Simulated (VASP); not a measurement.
A run of VASP 6.6.1:

File INCAR:

```
ALGO = Normal ; EDIFF = 1E-7
EDIFFG = -0.08 ; ENCUT = 500
GGA = PE ; GGA_COMPAT = False
IBRION = 2 ; ISIF = 3
ISMEAR = 0 ; LASPH = True
LCHARG = False ; LREAL = False
LWAVE = False ; NELM = 120
NELMIN = 4 ; NSW = 36
PREC = Accurate ; SIGMA = 0.15
```

Contents of KPOINTS:

```
k-points
0
Gamma
  4 4 4
```

POSCAR

```
PtICl
1.0
   -2.0871298100      2.9278274500      3.7778280500
    2.0871298100     -2.9278274500      3.7778280500
    2.0871298100      2.9278274500     -3.7778280500
Pt I Cl
1 1 1
Direct
    0.0000000000      0.0000000000      0.0000000000
    0.0000000000      0.5000000000      0.5000000000
    0.5000000000      0.0000000000      0.5000000000
```

Potentials or basis: VASP PAW PBE potentials, release 64 (Pt, I, Cl).

Launch:

```console
$ cat potpaw_PBE.64/Pt/POTCAR potpaw_PBE.64/I/POTCAR potpaw_PBE.64/Cl/POTCAR > POTCAR
$ mpirun -np 1 vasp_std > vasp.out
```

Hardware: 1 thread of Intel Xeon 8481C (shared host).

Task: How long does it take, and how much memory?

Result: It took 17 min on 1 thread of Intel Xeon 8481C, on a shared host, peak memory 0.28 GiB. Counts: scf iterations 314, k points 18, ion steps 27.
